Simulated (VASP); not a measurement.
A run of VASP 6.6.1 is set up as follows.

The input INCAR:

```
  PREC = Accurate
  ENCUT = 520
  EDIFF = 1E-7
  ISMEAR = -1
  SIGMA = 0.02
  LREAL = F
  LASPH = T
  NELM = 80
  ALGO = Normal
  ISIF = 2
  LWAVE = F
  LCHARG = F
  GGA = PE
  NBANDS = 26
```

File KPOINTS:

```
regular mesh
0
Gamma
  6 6 6
```

File POSCAR:

```
B4As3N
1.0
    4.5334627279      0.0000000000      0.0000000000
    0.0000000000      4.5334627279      0.0000000000
    0.0000000000      0.0000000000      4.5334627279
N B As
1 4 3
Direct
    0.0000000000      0.0000000000      0.0000000000
    0.7796234256      0.7796234256      0.7796234256
    0.2203765744      0.2203765744      0.7796234256
    0.2203765744      0.7796234256      0.2203765744
    0.7796234256      0.2203765744      0.2203765744
    0.5000000000      0.5000000000      0.0000000000
    0.5000000000      0.0000000000      0.5000000000
    0.0000000000      0.5000000000      0.5000000000
```

Potentials or basis: VASP PAW PBE potentials, release 64 (N, B, As).

Run with:

```sh
$ cat potpaw_PBE.64/N/POTCAR potpaw_PBE.64/B/POTCAR potpaw_PBE.64/As/POTCAR > POTCAR
$ mpirun -np 1 vasp_std > vasp.out
```

Predict the band gap on the k mesh.

0.16 eV (least direct gap 0.65 eV).

Estimate the pressure.

0.7 GPa.

Forces on the atoms (eV/Å):
```
N    0.000  0.000  0.000
B    0.035  0.035  0.035
B   -0.035 -0.035  0.035
B   -0.035  0.035 -0.035
B    0.035 -0.035 -0.035
As   0.000  0.000  0.000
As   0.000  0.000  0.000
As   0.000  0.000  0.000
```

Caveat: semilocal functionals underestimate gaps, and a narrow one can read as zero. A k mesh can miss the band edges.

The PBE single point behind this (8 atoms in its input) took 45 s of wall time on one MPI rank of Intel Xeon Platinum 8375C (Ice Lake). The host was shared with other jobs, which can slow a run.
